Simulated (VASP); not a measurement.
Write the native input for VASP 6.6.1 that does the following.

```
Task                   : single point
Functional             : LDA
Potentials or basis    : VASP PAW LDA potentials, release 64 (Sn_d, O)
Cutoff                 : 520 eV
k mesh                 : 10 × 10 × 8
Occupations            : gaussian, width 0.03 eV
Spin                   : no spin polarisation
Dipole correction      : no
Further INCAR settings : ALGO = Normal; EDIFF = 1e-06; NBANDS = 28
```

The structure of SnO lies in POSCAR:

```
SnO
1.0
    3.8020000000      0.0285150000      0.0000000000
    0.0285150000      3.8020000000      0.0000000000
    0.0000000000      0.0000000000      4.8360000000
Sn O
2 2
Direct
    0.0000000000      0.5000000000      0.2385000000
    0.5000000000      0.0000000000      0.7615000000
    0.0000000000      0.0000000000      0.0000000000
    0.5000000000      0.5000000000      0.0000000000
```

This cell differs from its parent crystal: strain +0.0150 x Voigt [0, 0, 0, 0, 0, 1].

The input as run:

INCAR

```
ALGO     = Normal         # electronic algorithm
EDIFF    = 1E-6           # SCF threshold, eV
ENCUT    = 520            # plane-wave cutoff, eV
ISIF     = 2              # what is computed and relaxed
ISMEAR   = 0              # smearing method
LASPH    = T              # aspherical terms in the spheres
LCHARG   = F              # write CHGCAR
LREAL    = F              # projectors in reciprocal space
LWAVE    = F              # write WAVECAR
NBANDS   = 28             # bands
NELM     = 100            # most SCF steps
PREC     = Accurate       # precision mode
SIGMA    = 0.03           # smearing width, eV
```

KPOINTS

```
k-points
0
Gamma
  10 10 8
```

Potentials or basis: VASP PAW LDA potentials, release 64 (Sn_d, O).

Launch:

```bash
$ cat potpaw_LDA.64/Sn_d/POTCAR potpaw_LDA.64/O/POTCAR > POTCAR
$ mpirun -np 1 vasp_std > vasp.out
```

Results of the run:

```json
{
 "Pressure": "-2.5 GPa",
 "Largest force": "0.151 eV/Å",
 "Band gap on the k mesh": "0.06 eV (least direct gap 1.90 eV)"
}
```

Caveat: the cell differs from its parent crystal (strain +0.0150 x Voigt [0, 0, 0, 0, 0, 1]); semilocal functionals underestimate gaps, and a narrow one can read as zero; spin-orbit coupling is left out, which moves the levels of the heavy elements.

It took 5.5 min on 1 thread of Intel Xeon 8259CL (shared host), peak memory 0.34 GiB.
